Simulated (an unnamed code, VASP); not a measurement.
## Two plane-wave programs on In

```
In
1.0
    -2.45456    2.45456    4.97642
     2.45456   -2.45456    4.97642
     2.45456    2.45456   -4.97642
In
1
Direct
  0.00000 0.00000 0.00000
```

Alike in both runs: task single point; functional PBE; k mesh 6 × 6 × 6; occupations gaussian, width 0.1 eV; no spin polarisation.

|  | VASP | unnamed code |
| --- | --- | --- |
| version | VASP 6.6.1 | unnamed code |
| potentials or method | VASP PAW PBE potentials, release 64 (In_d), cutoff 500 eV | scalar-relativistic, plane waves, PAW |
| valence electrons in the cell | 13 | 13 |

```csv
,VASP,unnamed code,unnamed code less VASP
gap on the k mesh at the Fermi level (eV),none,none,-
pressure (GPa),-1.3,-1.3,+0.01
"traceless stress, the component that is largest in VASP (GPa)",0.39,0.39,+0.001
```

A gap of «none» marks a metal or a gap that the smearing closes.

Run times:

|  | VASP | unnamed code |
| --- | --- | --- |
| wall time | not given | 1 s |
| run on | 1 core | 2 threads |
| processor | Intel Xeon 8259CL | Arm Neoverse V2 |
| launch command | `mpirun -np 1 vasp_std > vasp.out` | `dft run input.yaml --threads 2 --pin off --max-ram 5120MiB --backend cpu --events-out ev --progress --plain --runs-dir out` |

Each time is that of a single run on a host shared with other jobs, which can slow it. A run may also have computed things that aren't shown. The unnamed code was a development build. These times show the scale of the cost.
